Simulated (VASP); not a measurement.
# Si3N (P6/mmm) in VASP: further runs

Runs on Si3N. Level: PBE. Tasks: single point, relaxation of cell and atoms.

Program: VASP 6.6.1. These are calculated values, not measurements. Logs are shortened: lines on timing, memory, paths and dates and some standing lists are left out, and cuts for length are marked.

## (1) The cell of the first run

The structure is hexagonal, space group P6/mmm (No. 191). Conventional cell: a = 3.898 Å, b = 3.898 Å, c = 4.114 Å, α = 90.00°, β = 90.00°, γ = 120.00°. Within 2.7 Å of Si (site symmetry 6/mmm) lie 2 N at 2.06 Å. Si (site symmetry -6m2) has 3 N at 2.25 Å and 9 Si at 2.25 to 3.05 Å within 3.1 Å. Within 2.7 Å of N (site symmetry 6/mmm) lie 8 Si at 2.06 to 2.25 Å.

## (2) Single point, PBE, collinear spin, ferromagnetic start

INCAR

```
ALGO = Normal
EDIFF = 1E-6
ENCUT = 600
GGA = PE
GGA_COMPAT = False
ISIF = 2
ISMEAR = 0
ISPIN = 2
LASPH = True
LCHARG = False
LORBIT = 11
LREAL = False
LWAVE = False
MAGMOM = 0 0 0 1
NBANDS = 20
NELM = 200
PREC = Accurate
SIGMA = 0.1
```

KPOINTS

```
k-points
0
Gamma
  6 6 4
```

POSCAR

```
Si3N
1.0
    3.8980267398      0.0000000000      0.0000000000
   -1.9490133699      3.3757901813      0.0000000000
    0.0000000000      0.0000000000      4.1139627214
Si N
3 1
Direct
    0.0000000000      0.0000000000      0.5000000000
    0.3333333333      0.6666666667      0.0000000000
    0.6666666667      0.3333333333      0.0000000000
    0.0000000000      0.0000000000      0.0000000000
```

Potentials or basis: VASP PAW PBE potentials, release 64 (Si, N).

Started as:

```
$ cat potpaw_PBE.64/Si/POTCAR potpaw_PBE.64/N/POTCAR > POTCAR
$ mpirun -np 1 vasp_std > vasp.out
```

OUTCAR:

```text
EDIFF = 1E-6
   ENCUT = 600
   GGA = PE
   ISIF = 2
   ISMEAR = 0
   ISPIN = 2
   LASPH = True
   LORBIT = 11
   LREAL = False
   NELM = 200
   PREC = Accurate

 ion  position               nearest neighbor table
   1  0.000  0.000  0.500-   4 2.06   4 2.06   2 3.05   2 3.05   3 3.05   3 3.05   3 3.05   3 3.05
                             2 3.05   2 3.05   3 3.05   3 3.05   2 3.05   2 3.05
   2  0.333  0.667  0.000-   4 2.25   3 2.25   3 2.25   4 2.25   4 2.25   3 2.25   1 3.05   1 3.05
                             1 3.05   1 3.05   1 3.05   1 3.05
   3  0.667  0.333  0.000-   2 2.25   4 2.25   2 2.25   4 2.25   4 2.25   2 2.25   1 3.05   1 3.05
                             1 3.05   1 3.05   1 3.05   1 3.05
   4  0.000  0.000  0.000-   1 2.06   1 2.06   3 2.25   2 2.25   3 2.25   2 2.25   3 2.25   2 2.25

  LATTYP: Found a hexagonal cell.
 ALAT       =     3.8980267398
 C/A-ratio  =     1.0553962289

  Lattice vectors:

 A1 = (   3.8980267398,   0.0000000000,   0.0000000000)
 A2 = (  -1.9490133699,   3.3757901813,   0.0000000000)
 A3 = (   0.0000000000,   0.0000000000,   4.1139627214)

Analysis of symmetry for initial positions (statically):
=====================================================================
 Subroutine PRICEL returns:
 Original cell was already a primitive cell.

 Routine SETGRP: Setting up the symmetry group for a
 hexagonal supercell.

 Subroutine GETGRP returns: Found 24 space group operations
 (whereof 24 operations were pure point group operations)
 out of a pool of 24 trial point group operations.

The static configuration has the point symmetry D_6h.

Analysis of symmetry for dynamics (positions and initial velocities):
=====================================================================
 Subroutine PRICEL returns:
 Original cell was already a primitive cell.

 Routine SETGRP: Setting up the symmetry group for a
 hexagonal supercell.

 Subroutine GETGRP returns: Found 24 space group operations
 (whereof 24 operations were pure point group operations)
 out of a pool of 24 trial point group operations.

The dynamic configuration has the point symmetry D_6h.

Analysis of structural, dynamic, and magnetic symmetry:
=====================================================================
 Subroutine PRICEL returns:
 Original cell was already a primitive cell.

 Routine SETGRP: Setting up the symmetry group for a
 hexagonal supercell.

 Subroutine GETGRP returns: Found 24 space group operations
 (whereof 24 operations were pure point group operations)
 out of a pool of 24 trial point group operations.

The overall configuration has the point symmetry D_6h.

 Subroutine INISYM returns: Found 24 space group operations
 (whereof 24 operations are pure point group operations),
 and found     1 'primitive' translations

----------------------------------------------------------------------------------------

                                     Primitive cell

  volume of cell :      54.1353

  direct lattice vectors                    reciprocal lattice vectors
     3.898026740  0.000000000  0.000000000     0.256540056  0.148113471  0.000000000
    -1.949013370  3.375790181  0.000000000     0.000000000  0.296226941  0.000000000
     0.000000000  0.000000000  4.113962721     0.000000000  0.000000000  0.243074638

  length of vectors
     3.898026740  3.898026740  4.113962721     0.296226941  0.296226941  0.243074638

  position of ions in fractional coordinates (direct lattice)
     0.000000000  0.000000000  0.500000000
     0.333333333  0.666666667  0.000000000
     0.666666667  0.333333333  0.000000000
     0.000000000  0.000000000  0.000000000

  ion indices of the primitive-cell ions
   primitive index   ion index
                 1           1
                 2           2
                 3           3
                 4           4

----------------------------------------------------------------------------------------

 KPOINTS: k-points

Automatic generation of k-mesh.
 Grid dimensions read from file:
 generate k-points for:    6    6    4

 Generating k-lattice:

  Cartesian coordinates                     Fractional coordinates (reciprocal lattice)
     0.042756676  0.024685578  0.000000000     0.166666667  0.000000000  0.000000000
     0.000000000  0.049371157  0.000000000     0.000000000  0.166666667  0.000000000
     0.000000000  0.000000000  0.060768660     0.000000000  0.000000000  0.250000000

  Length of vectors
     0.049371157  0.049371157  0.060768660

  Shift w.r.t. Gamma in fractional coordinates (k-lattice)
     0.000000000  0.000000000  0.000000000

 Subroutine IBZKPT returns following result:
 ===========================================

 Found     21 irreducible k-points:

 Following reciprocal coordinates:
            Coordinates               Weight
  0.000000  0.000000  0.000000      1.000000
  0.166667  0.000000  0.000000      6.000000
  0.333333  0.000000  0.000000      6.000000
  0.500000  0.000000  0.000000      3.000000
  0.166667  0.166667  0.000000      6.000000
  0.333333  0.166667  0.000000     12.000000
[... 13 lines left out ...]
  0.333333  0.166667  0.500000     12.000000
  0.333333  0.333333  0.500000      2.000000
   k-points           NKPTS =     21   k-points in BZ     NKDIM =     21   number of bands    NBANDS=     20
   number of dos      NEDOS =    301   number of ions     NIONS =      4
   total plane-waves  NPLWV =  36864
   dimension x,y,z NGX =    32 NGY =   32 NGZ =   36
   dimension x,y,z NGXF=    64 NGYF=   64 NGZF=   72
   ions per type =               3   1
   NGX,Y,Z   is equivalent  to a cutoff of  13.65, 13.65, 14.55 a.u.
   NGXF,Y,Z  is equivalent  to a cutoff of  27.30, 27.30, 29.10 a.u.
 SYSTEM =  unknown system
   PREC   = accura    normal or accurate (medium, high low for compatibility)
   ISTART =      0    job   : 0-new  1-cont  2-samecut
   ICHARG =      2    charge: 1-file 2-atom 10-const
   ISPIN  =      2    spin polarized calculation?
   LNONCOLLINEAR =      F non collinear calculations
   LSORBIT =      F    spin-orbit coupling
   LASPH  =      T    aspherical Exc in radial PAW
   ENCUT  =  600.0 eV  44.10 Ry    6.64 a.u.   7.79  7.79  8.22*2*pi/ulx,y,z
   NELM   =    200;   NELMIN=  2; NELMDL= -5     # of ELM steps
   EDIFF  = 0.1E-05   stopping-criterion for ELM
   LREAL  =      F    real-space projection
   EDIFFG = 0.1E-04   stopping-criterion for IOM
   NSW    =      0    number of steps for IOM
   IBRION =     -1    ionic relax: 0-MD 1-quasi-New 2-CG
   NFREE  =      0    steps in history (QN), initial steepest desc. (CG)
   ISIF   =      2    stress and relaxation
   ISYM   =      2    0-nonsym 1-usesym 2-fastsym
   POTIM  = 0.5000    time-step for ionic-motion
   TEBEG  =    0.0;   TEEND  =   0.0 temperature during run
   PSTRESS=    0.0 pullay stress
   NELECT =      17.0000    total number of electrons
   NUPDOWN=      -1.0000    fix difference up-down
   EMIN   =  10.00;   EMAX   =-10.00  energy-range for DOS
   EFERMI =   0.00;   METHOD = LEGACY
   ISMEAR =     0;   SIGMA  =   0.10  broadening in eV -4-tet -1-fermi 0-gaus
   EFERMI_NEDOS =   21; number of points for ismear=-14 and -15
   IALGO  =     38    algorithm
   IMIX   =      4    mixing-type and parameters
     AMIX     =   0.40;   BMIX     =  1.00
     AMIX_MAG =   1.60;   BMIX_MAG =  1.00
  volume/ion in A,a.u.               =      13.53        91.33
  Fermi-wavevector in a.u.,A,eV,Ry     =   1.112750  2.102793 16.846905  1.238213
  Thomas-Fermi vector in A             =   2.249328
   LORBIT       =     11    0 simple, 1 ext, 2 COOP (PROOUT), +10 PAW based schemes
   GGA     = PE    functional components
   LHFCALC =     F    Hartree Fock is set to
   AEXX    =    0.0000 exact exchange contribution
   IVDW    =     0    specifies the selected vdW correction
   LEPSILON=     F    determine dielectric tensor
   LRPA    =     F    only Hartree local field effects (RPA)
 spin polarized calculation
 Gauss-broadening in eV      SIGMA  =   0.10
  energy-cutoff  :      600.00
  volume of cell :       54.14
 maximum number of plane-waves:      1840
 NGX is ok and might be reduce to    32

 number of electron      17.0000001 magnetization       0.0044985

 number of electron      17.0000001 magnetization      -0.0000775

 Free energy of the ion-electron system (eV)
  ---------------------------------------------------
  ext. energy  EPLUGINS =         0.00000000
  ---------------------------------------------------
  free energy    TOTEN  =       -19.34261171 eV

  energy without entropy =      -19.33415283  energy(sigma->0) =      -19.33838227

 E-fermi :   8.4427     XC(G=0): -10.8952

 val. band max:        8.3588228670   @ k =   0.1667   0.1667   0.2500
 cond. band min:       8.4606944890   @ k =   0.1667   0.0000   0.0000
 fundamental gap:      0.1018716220
 Fermi energy:         8.4427308196

 spin component 1

 k-point     1 :       0.0000    0.0000    0.0000
  band No.  band energies     occupation
      1      -9.2386      1.00000
      2       0.3344      1.00000
      3       0.9843      1.00000
      4       2.4499      1.00000
      5       2.4499      1.00000
      6       3.2600      1.00000
[... 459 lines left out ...]
      6       4.3400      1.00000
[... 12 lines left out ...]
     19      19.0114      0.00000
     20      19.0192      0.00000
 Fermi energy:         8.4427308196

 spin component 2

 k-point     1 :       0.0000    0.0000    0.0000
  band No.  band energies     occupation
      1      -9.2386      1.00000
      2       0.3345      1.00000
      3       0.9842      1.00000
      4       2.4499      1.00000
      5       2.4499      1.00000
      6       3.2599      1.00000
[... 472 lines left out ...]
     19      19.0112      0.00000
     20      19.0113      0.00000

------------------------ aborting loop because EDIFF is reached ----------------------------------------

  FORCE on cell =-STRESS in cart. coord.  units (eV):
  Direction    XX          YY          ZZ          XY          YZ          ZX
  --------------------------------------------------------------------------------------
  -------------------------------------------------------------------------------------
  Total        6.8758420      6.8758420     -0.8515701     -0.0000000      0.0000000      0.0000000
  in kB      203.4959902    203.4959902    -25.2028916     -0.0000000      0.0000000      0.0000000
  external PRESSURE =     127.2630296 kB  Pullay stress =       0.0000000 kB

 VOLUME and BASIS-vectors are now :
 -----------------------------------------------------------------------------
  energy-cutoff  :      600.00
  volume of cell :       54.14
      direct lattice vectors                 reciprocal lattice vectors
     3.898026740  0.000000000  0.000000000     0.256540056  0.148113471  0.000000000
    -1.949013370  3.375790181  0.000000000     0.000000000  0.296226941  0.000000000
     0.000000000  0.000000000  4.113962721     0.000000000  0.000000000  0.243074638

 POSITION                                       TOTAL-FORCE (eV/Angst)
 -----------------------------------------------------------------------------------
      0.00000      0.00000      2.05698         0.000000      0.000000      0.000000
     -0.00000      2.25053      0.00000         0.000000     -0.000000      0.000000
      1.94901      1.12526      0.00000        -0.000000      0.000000     -0.000000
      0.00000      0.00000      0.00000         0.000000      0.000000      0.000000
 -----------------------------------------------------------------------------------
    total drift:                                0.000000     -0.000000     -0.000000

  FREE ENERGIE OF THE ION-ELECTRON SYSTEM (eV)
  ---------------------------------------------------
  free  energy   TOTEN  =       -19.3426117081 eV

  energy  without entropy=      -19.3341528322  energy(sigma->0) =      -19.33838227

 total charge

# of ion       s       p       d       tot
------------------------------------------
    1        0.899   0.561   0.000   1.460
    2        0.834   0.810   0.000   1.644
    3        0.834   0.810   0.000   1.644
    4        1.333   2.280   0.000   3.613
--------------------------------------------------
tot          3.900   4.461   0.000   8.361

 magnetization (x)

# of ion       s       p       d       tot
------------------------------------------
    1       -0.000  -0.000   0.000  -0.000
    2        0.000   0.000   0.000   0.000
    3        0.000   0.000   0.000   0.000
    4        0.000   0.000   0.000   0.000
--------------------------------------------------
tot          0.000   0.000   0.000   0.000
```

Wall time 41 s (1 thread of Intel Xeon 8481C, shared host); peak memory 0.22 GiB.

What came out:

| Property | Result |
| --- | --- |
| Free energy | -19.3426 eV |
| Pressure | 12.7 GPa |
| Net moment | 0.00 μB per cell |
| Valence electrons inside the program's atomic spheres | Si 1.46, 1.64 (each value once); N 3.61 |

Levels at points of the mesh, in eV from the Fermi level:
Spin up:
```csv
k point,band 4,band 5,band 6,band 7,band 8,band 9,band 10,band 11,band 12,band 13
"(0.00, 0.00, 0.00)",-5.99,-5.99,-5.18,-2.74,-2.74,0.41,0.52,3.30,3.30,6.59
"(0.50, 0.00, 0.00)",-6.56,-6.51,-4.21,-1.33,-1.10,1.43,1.47,2.27,2.83,3.91
"(0.00, 0.00, 0.50)",-5.74,-5.74,-2.44,-2.44,-1.76,1.24,1.38,1.38,2.23,3.97
"(0.50, 0.00, 0.50)",-7.19,-5.90,-5.10,-0.67,-0.25,0.64,1.69,1.83,4.44,5.30
```
Spin down:
| k point | band 4 | band 5 | band 6 | band 7 | band 8 | band 9 | band 10 | band 11 | band 12 | band 13 |
| --- | --- | --- | --- | --- | --- | --- | --- | --- | --- | --- |
| (0.00, 0.00, 0.00) | -5.99 | -5.99 | -5.18 | -2.74 | -2.74 | 0.41 | 0.52 | 3.29 | 3.29 | 6.59 |
| (0.50, 0.00, 0.00) | -6.56 | -6.51 | -4.21 | -1.33 | -1.10 | 1.43 | 1.47 | 2.27 | 2.83 | 3.91 |
| (0.00, 0.00, 0.50) | -5.74 | -5.74 | -2.44 | -2.44 | -1.76 | 1.24 | 1.38 | 1.38 | 2.23 | 3.97 |
| (0.50, 0.00, 0.50) | -7.19 | -5.90 | -5.10 | -0.67 | -0.25 | 0.64 | 1.69 | 1.83 | 4.44 | 5.30 |

Caveat: the k points lie up to 0.38 Å⁻¹ apart.

## (3) Single point, PBE

This run uses another cell than the first one, of 15.36 Å³/atom.

INCAR

```
PREC = Accurate
ENCUT = 600
EDIFF = 1E-6
ISMEAR = 0
SIGMA = 0.1
LREAL = F
LASPH = T
NELM = 120
ALGO = Normal
ISIF = 2
LWAVE = F
LCHARG = F
GGA = PE
NBANDS = 16
GGA_COMPAT = F
```

KPOINTS

```
Automatic mesh
0
Gamma
  6 6 6
```

POSCAR

```
Si3N
1.0
    4.5859272197      0.0000000000      0.0000000000
   -2.2929636099      3.9715294722      0.0000000000
    0.0000000000      0.0000000000      3.3738453279
Si N
3 1
Direct
    0.0000000000      0.0000000000      0.5000000000
    0.3333333333      0.6666666667      0.0000000000
    0.6666666667      0.3333333333      0.0000000000
    0.0000000000      0.0000000000      0.0000000000
```

Potentials or basis: VASP PAW PBE potentials, release 64 (Si, N).

Started as:

```
$ cat potpaw_PBE.64/Si/POTCAR potpaw_PBE.64/N/POTCAR > POTCAR
$ mpirun -np 1 vasp_std > vasp.out
```

OUTCAR:

```text
PREC = Accurate
   ENCUT = 600
   EDIFF = 1E-6
   ISMEAR = 0
   LREAL = F
   LASPH = T
   NELM = 120
   ISIF = 2
   GGA = PE

 ion  position               nearest neighbor table
   1  0.000  0.000  0.500-   4 1.69   4 1.69   2 3.14   2 3.14   3 3.14   3 3.14   3 3.14   3 3.14
                             2 3.14   2 3.14   3 3.14   3 3.14   2 3.14   2 3.14
   2  0.333  0.667  0.000-   3 2.65   3 2.65   3 2.65   1 3.14   1 3.14   1 3.14   1 3.14   1 3.14
                             1 3.14
   3  0.667  0.333  0.000-   2 2.65   2 2.65   2 2.65   1 3.14   1 3.14   1 3.14   1 3.14   1 3.14
[... 661 lines left out ...]
  --------------------------------------------------------------------------------------
  -------------------------------------------------------------------------------------
  Total       -0.0352881     -0.0352881     -0.1331896      0.0000000      0.0000000     -0.0000000
  in kB       -0.9200866     -0.9200866     -3.4727288      0.0000000      0.0000000     -0.0000000
  external PRESSURE =      -1.7709673 kB  Pullay stress =       0.0000000 kB

 VOLUME and BASIS-vectors are now :
 -----------------------------------------------------------------------------
  energy-cutoff  :      600.00
  volume of cell :       61.45
      direct lattice vectors                 reciprocal lattice vectors
     4.585927220  0.000000000  0.000000000     0.218058410  0.125896082  0.000000000
    -2.292963610  3.971529472  0.000000000     0.000000000  0.251792164  0.000000000
     0.000000000  0.000000000  3.373845328     0.000000000  0.000000000  0.296397701

 POSITION                                       TOTAL-FORCE (eV/Angst)
 -----------------------------------------------------------------------------------
      0.00000      0.00000      1.68692        -0.000000      0.000000      0.000000
     -0.00000      2.64769      0.00000         0.000000      0.000000      0.000000
      2.29296      1.32384      0.00000        -0.000000      0.000000     -0.000000
      0.00000      0.00000      0.00000        -0.000000      0.000000      0.000000
 -----------------------------------------------------------------------------------
    total drift:                                0.000000      0.000000      0.000000

  FREE ENERGIE OF THE ION-ELECTRON SYSTEM (eV)
  ---------------------------------------------------
  free  energy   TOTEN  =       -20.5209479895 eV

  energy  without entropy=      -20.5115533694  energy(sigma->0) =      -20.51625068
```

It took 35 s on 1 thread of Intel Xeon (Emerald Rapids), shared host; peak memory 0.2 GiB.

What came out:

* Free energy: -20.5209 eV
* Pressure: -0.2 GPa
* Band gap on the k mesh: zero (an odd number of electrons rules out a gap without spin polarisation)

Caveat: an odd number of electrons without spin polarisation forces a metal; a magnetic or distorted state may lie lower.

(Continued in part 2 of 2.)

The gap in the log of VASP goes by the Fermi energy; the results here count the filled bands.